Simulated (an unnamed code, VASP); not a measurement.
# In: VASP beside the unnamed code

File INCAR:

```
PREC = Accurate
ENCUT = 520
EDIFF = 1E-6
ISMEAR = -1
SIGMA = 0.05
LREAL = F
LASPH = T
NELM = 150
ALGO = Normal
ISIF = 2
LWAVE = F
LCHARG = F
MAGMOM = 0 0 0 0 0 0 0 0 0
LORBIT = 11
LSORBIT = T
GGA_COMPAT = F
LORBMOM = T
GGA = PS
NBANDS = 52
```

The input KPOINTS:

```
Automatic mesh
0
Gamma
  7 7 7
```

The input POSCAR:

```
In
1.0
    1.6696368166      0.9639652655      8.2074632500
   -1.6696368166      0.9639652655      8.2074632500
    0.0000000000     -1.9279305310      8.2074632500
In
3
Direct
    0.2219877600      0.2219877600      0.2219877600
    0.7780122400      0.7780122400      0.7780122400
    0.0000000000      0.0000000000      0.0000000000
```

input.yaml

```yaml
crystal:
  lattice:
    - [1.6696368166, 0.9639652655, 8.20746325]
    - [-1.6696368166, 0.9639652655, 8.20746325]
    - [0.0, -1.927930531, 8.20746325]
  atoms:
    - { symbol: In, position: [0.22198776, 0.22198776, 0.22198776] }
    - { symbol: In, position: [0.77801224, 0.77801224, 0.77801224] }
    - { symbol: In, position: [0.0, 0.0, 0.0] }
kpoints:
  mp_grid: { grid: [7, 7, 7] }
  band_path:
    path: [[0.0, 0.0, 0.0], [0.5, 0.0, 0.0], [0.5, 0.175862977, -0.175862977]]
    npoints: 12
scf:
  occupations: { method: fermi_dirac, width: 0.05 }
hamiltonian:
  xc: pbesol
  pseudopotentials: { kind: all_electron, lapw: { basis_error: 0.002 } }
magnetization:
  noncollinear: true
  spin_orbit: true
output:
  forces: true
  stress: true
  eigenvalues: true
```

Alike in both runs: functional PBEsol; k mesh 7 × 7 × 7; occupations fermi-dirac, width 0.05 eV; non-collinear spin, spin-orbit coupling.

|  | VASP | unnamed code |
| --- | --- | --- |
| version | VASP 6.6.1 | unnamed code |
| potentials or method | VASP PAW PBE potentials, release 64 (In_d), cutoff 520 eV | all-electron LAPW, relativistic spinors |
| task | single point | band structure |

```csv
,VASP,unnamed code,unnamed code less VASP
pressure (GPa),-1.4,-1.4,+0.04
"traceless stress, the component that is largest in VASP (GPa)",-2.16,-2.16,+0.001
```

VASP's potentials were made for PBE, not for PBEsol. The unnamed code ran all-electron here, and VASP with PAW potentials.

Noted on the unnamed code's run: the k mesh is thin for a metal, which can move the energy by tens of meV per atom.

How long it took:

- unnamed code: 95 s of wall time on 2 threads of an Arm Neoverse V2, started by `dft run input.yaml --threads 2 --pin off --max-ram 8192MiB --backend cpu --events-out ev --progress --plain --runs-dir out`.

Each time is that of a single run on a host shared with other jobs, which can slow it. A run may also have computed things that aren't shown. The unnamed code was a development build.
